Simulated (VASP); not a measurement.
Runs of VASP 6.6.1 on HfB. The structure is that of space group Fm-3m (No. 225), or close to it. The cells are those of the table. 

| level | cell | gap on the mesh (eV) | pressure (GPa) |
| --- | --- | --- | --- |
| r2SCAN | a = 3.434 Å, angles 60.0°, 2 atoms | none | -3.5 |
| r2SCAN | a = 3.389 Å, angles 60.0°, 2 atoms | none | 3.6 |
| r2SCAN | a = 3.456 Å, angles 60.0°, 2 atoms | none | (a) |
| r2SCAN+D3(BJ) | a = 3.426 Å, angles 60.0°, 2 atoms | none | -4.2 |

Alike in all rows: task single point; potentials or basis VASP PAW PBE potentials, release 64 (Hf_pv, B); no spin polarisation; k mesh 8 × 8 × 8; cutoff (eV) 550; smearing gaussian 0.05 eV.

**Question.** Fill in the values left out.

**Answer.** (a) -6.6.

Caveats: the PAW data sets were made with another functional, which shifts forces and pressure a little; spin-orbit coupling is left out, which moves the levels of the heavy elements; an odd number of electrons without spin polarisation forces a metal; a magnetic or distorted state may lie lower; the cell stands under tension (at least some runs); the cell stands under pressure (at least some runs); three body term missing (at least some runs).

A k mesh can miss the band edges, and the runs leave out spin-orbit coupling on Hf.

A gap of «none» marks levels without a gap at the run's occupations.

Wall time of the runs with 2 atoms in the input: r2SCAN+D3(BJ) single point, 24 s; r2SCAN single point (3 runs), 44 to 98 s each. They ran on one MPI rank of Intel Xeon 8481C. Launch command: `mpirun -np 1 vasp_std > vasp.out`. This isn't a like-for-like benchmark. The hosts were shared with other jobs.
